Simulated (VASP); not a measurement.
Here is a VASP 6.6.1 calculation.

The input INCAR:

```
PREC = Accurate ; ENCUT = 500
EDIFF = 1E-6 ; ISMEAR = -1
SIGMA = 0.15 ; LREAL = F
LASPH = T ; NELM = 120
ALGO = Normal ; ISIF = 2
LWAVE = F ; LCHARG = F
GGA = PS ; NBANDS = 26
GGA_COMPAT = F
```

Contents of KPOINTS:

```
Automatic mesh
0
Gamma
  12 12 12
```

The input POSCAR:

```
Ga2SbP
1.0
    2.0554920083      1.1867388644      6.7447117967
   -2.0554920083      1.1867388644      6.7447117967
    0.0000000000     -2.3734777286      6.7447117968
Ga Sb P
2 1 1
Direct
    0.0072803101      0.0072803101      0.0072803101
    0.4919246226      0.4919246226      0.4919246226
    0.8756253060      0.8756253060      0.8756253060
    0.3751697712      0.3751697712      0.3751697712
```

Potentials or basis: VASP PAW PBE potentials, release 64 (Ga_d, Sb, P).

Run with:

```sh
$ cat potpaw_PBE.64/Ga_d/POTCAR potpaw_PBE.64/Sb/POTCAR potpaw_PBE.64/P/POTCAR > POTCAR
$ mpirun -np 1 vasp_std > vasp.out
```

(1) Estimate the largest force.

(2) Estimate the pressure.

## Answers

(1) 0.018 eV/Å.

(2) -1.1 GPa.

Caveat: the PAW data sets were made with another functional, which shifts forces and pressure a little.

Time and hardware: the PBEsol single point behind this (4 atoms in its input) took 30 min (wall time) on one MPI rank of virtual AMD Turin. The host was shared with other jobs.
